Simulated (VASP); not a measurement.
**Zn2SeS: single point with PBEsol**

The system is Zn2SeS.

```
Zn S Se
1.0
     2.67813   -2.67813    0.00000
     0.00000    0.00000    5.35627
    -5.59873   -5.59873    0.00000
Zn S Se
4 2 2
Cartesian
  2.5417 -2.7803 5.3040
  -2.8645 -2.9956 5.3100
  -2.9046 -5.6092 2.5708
  -0.1450 -2.8153 2.5820
  -4.2216 -4.3378 1.3889
  -1.5814 -4.2085 4.0537
  -1.3640 -1.5054 1.2779
  -4.2358 -6.9263 4.0260
```

- Program: VASP 6.6.1
- Task: single point
- Functional: PBEsol
- Potentials or basis: VASP PAW PBE potentials, release 64 (Zn, S, Se)
- Cutoff: 400 eV
- k mesh: 1 × 1 × 1
- Occupations: fermi-dirac, width 0.05 eV
- Spin: no spin polarisation
- Dipole correction: no
- Further INCAR settings: ALGO = Normal; EDIFF = 1e-06; NBANDS = 46

| Quantity | Value |
| --- | --- |
| Pressure | 15.5 GPa |
| Largest force | 2.512 eV/Å |

Forces in eV/Å, atoms in the order of the input:
```
Zn   0.785  0.358  0.932
Zn  -1.073  0.490  0.955
Zn   0.889 -0.061  0.946
Zn   0.665 -1.137  2.139
S   -0.214  0.716 -1.486
S    1.217 -0.371 -1.392
Se  -1.503  0.130 -0.908
Se  -0.766 -0.125 -1.187
```

Stress tensor (GPa, compression positive):
```
15.82 -9.28  0.07
-9.28 16.25 -2.15
 0.07 -2.15 14.56
```

Levels at points of the mesh, in eV from the Fermi level:
```tsv
k point	band 34	band 35	band 36	band 37	band 38	band 39
(0.00, 0.00, 0.00)	-0.94	-0.86	-0.79	0.78	1.68	2.48
```

Wall time 19 s on 1 thread of Intel Xeon 8481C, on a shared host, peak memory 0.21 GiB.

Caveat: the k points lie up to 1.66 Å⁻¹ apart, too coarse for converged energies, forces and pressures; the PAW data sets were made with another functional, which shifts forces and pressure a little.
